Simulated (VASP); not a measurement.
Runs of VASP 6.6.1 on TaO. It takes space group P6/mmm (No. 191, hexagonal). The conventional cell has a = 3.066 Å, b = 3.066 Å, c = 3.855 Å, α = 90.00°, β = 90.00°, γ = 120.00°. Ta (site symmetry 6/mmm) has 2 O at 1.93 Å within 2.6 Å. Within 2.6 Å of O (site symmetry 6/mmm) lie 2 Ta at 1.93 Å. 

```tsv
level	potentials or basis	k mesh	cutoff (eV)	grid for exact exchange (PRECFOCK)	share of exact exchange	gap on the mesh (eV)	pressure (GPa)
PBE	VASP PAW PBE potentials, release 64 (Ta_sv_GW, O)	6 × 6 × 4	700	-	-	none	-1.8
r2SCAN50	VASP PAW PBE potentials, release 64 (Ta_pv, O)	5 × 5 × 4	580	Normal	0.5	none	(b)
PBE-based global hybrid with 10 % exact exchange	VASP PAW PBE potentials, release 64 (Ta_sv_GW, O)	6 × 6 × 4	520	Normal	0.1	none	-4.2
HF	VASP PAW PBE potentials, release 64 (Ta_pv, O)	5 × 5 × 4	520	Normal	1	none	-3.8
r2SCAN0	VASP PAW PBE potentials, release 64 (Ta_pv, O)	5 × 5 × 4	580	Normal	0.25	none	(a)
```

Alike in all rows: task single point; no spin polarisation; cell as given; smearing fermi-dirac 0.05 eV.

Question: Fill in the values left out.

Answer: (a) -7.8; (b) -11.8.

Caveats: all runs use coarse meshes; spin-orbit coupling is left out, which moves the levels of the heavy elements; an odd number of electrons without spin polarisation forces a metal; a magnetic or distorted state may lie lower; the PAW data sets were made with another functional, which shifts forces and pressure a little (at least some runs).

A k mesh can miss the band edges, and the runs leave out spin-orbit coupling on Ta.

A gap of «none» marks levels without a gap at the run's occupations.

The runs don't all hold the same shells in valence.

Time and hardware: 5 timed runs behind this (inputs of 2 atoms) took 12 s to 25 min of wall time each (median 22 min), on one MPI rank of various AMD EPYC and Intel Xeon processors. For example: PBE single point, 12 s; r2SCAN0 single point, 22 min; r2SCAN50 single point, 23 min; HF single point, 25 min. Launch command: `mpirun -np 1 vasp_std > vasp.out`. Each time covers all that its run computed. The hosts were shared with other jobs, which can slow a run.
